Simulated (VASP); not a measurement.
## TlB: relaxation of cell and atoms with PBE

The system is TlB.

```
Tl B
1.0
     3.83513    0.00000    0.00000
    -1.91756    3.32132    0.00000
     0.00000    0.00000    6.14183
Tl B
2 2
Direct
  0.33333 0.66667 0.00000
  0.66667 0.33333 0.50000
  0.33333 0.66667 0.38210
  0.66667 0.33333 0.88210
```

```json
{
 "Program": "VASP 6.6.1",
 "Task": "relaxation of cell and atoms",
 "Functional": "PBE",
 "Potentials or basis": "VASP PAW PBE potentials, release 64 (Tl_d, B)",
 "Cutoff": "600 eV",
 "k mesh": "12 × 12 × 8",
 "Occupations": "gaussian, width 0.1 eV",
 "Spin": "no spin polarisation",
 "Dipole correction": "no",
 "Further INCAR settings": "ALGO = Normal; EDIFF = 1e-06; IBRION = 2; EDIFFG = -0.01; NSW = 100; ISIF = 3"
}
```

```yaml
Relaxed_volume: 20.21 Å³/atom
Relaxed_cell: a = 4.078 Å, b = 4.078 Å, c = 5.615 Å, α = 90.00°, β = 90.00°, γ = 120.00°
Space_group_after_relaxing_to_0.1_Å: P6_3/mmc (No. 194)
Energy_gained_by_relaxing: 76.3 meV/atom
Ionic_steps: 27
Pressure_after_relaxing: 0.0 GPa
Band_gap_on_the_k_mesh: zero (bands 16 and 17 overlap by 2.31 eV)
```

The path:
```tsv
step	energy change (eV)	largest force (eV/Å)	pressure (GPa)	volume (Å³)
1	0.0000	0.1428	3.82	78.23
2	-0.0648	0.1990	-0.28	83.63
3	-0.0648	0.1992	-0.29	83.63
4	-0.0767	0.2156	-0.32	83.66
5	-0.1143	0.2445	-0.54	83.74
6	-0.1784	0.2739	-1.00	83.77
7	-0.2193	0.2307	-1.77	83.39
8	-0.2291	0.2135	-1.59	82.96
9	-0.2515	0.1600	-0.98	81.65
10	-0.2551	0.0128	0.59	79.05
11	-0.2613	0.1007	-0.21	80.30
12	-0.2615	0.0890	-0.11	80.10
13	-0.2690	0.0819	-0.10	80.13
14	-0.2855	0.0628	-0.09	80.21
15	-0.3012	0.0431	0.43	80.26
16	-0.3012	0.0437	0.40	80.26
17	-0.3024	0.0401	-0.04	80.89
18	-0.3024	0.0395	-0.12	80.99
19	-0.3028	0.0359	-0.09	80.99
20	-0.3036	0.0258	-0.02	81.01
21	-0.3037	0.0228	0.00	81.01
22	-0.3042	0.0192	-0.02	81.02
23	-0.3051	0.0083	-0.09	81.03
24	-0.3044	0.0162	-0.23	81.07
25	-0.3052	0.0017	-0.14	81.04
26	-0.3052	0.0017	0.13	80.66
27	-0.3053	0.0001	-0.02	80.85
```

Final structure:
```xyz
4
Lattice="4.0776 0.0000 0.0000 -2.0388 3.5313 0.0000 0.0000 0.0000 5.6149" Properties=species:S:1:pos:R:3 pbc="T T T"
Tl    0.0000    2.3542    5.2839
Tl    2.0388    1.1771    2.4765
B     0.0000    2.3542    2.4765
B     2.0388    1.1771    5.2839
```

Levels at points of the mesh, in eV from the Fermi level:
```csv
k point,band 12,band 13,band 14,band 15,band 16,band 17,band 18,band 19,band 20
"(0.00, 0.00, 0.00)",-6.39,-3.90,0.35,0.35,0.57,1.92,2.02,2.02,3.56
"(0.50, 0.00, 0.00)",-6.64,-4.54,-3.40,-1.82,-1.64,0.04,0.38,2.12,5.12
"(0.00, 0.00, 0.50)",-9.30,0.21,0.21,1.18,1.18,1.18,1.18,2.13,2.13
"(0.50, 0.00, 0.50)",-7.04,-5.46,-5.46,-0.68,-0.68,1.68,1.68,3.74,3.74
```

It took 22 min on 1 thread of Intel(R) Xeon(R) Platinum 8488C (Sapphire Rapids), with other jobs on the host, peak memory 0.34 GiB.

Caveat: spin-orbit coupling is left out, which moves the levels of the heavy elements.
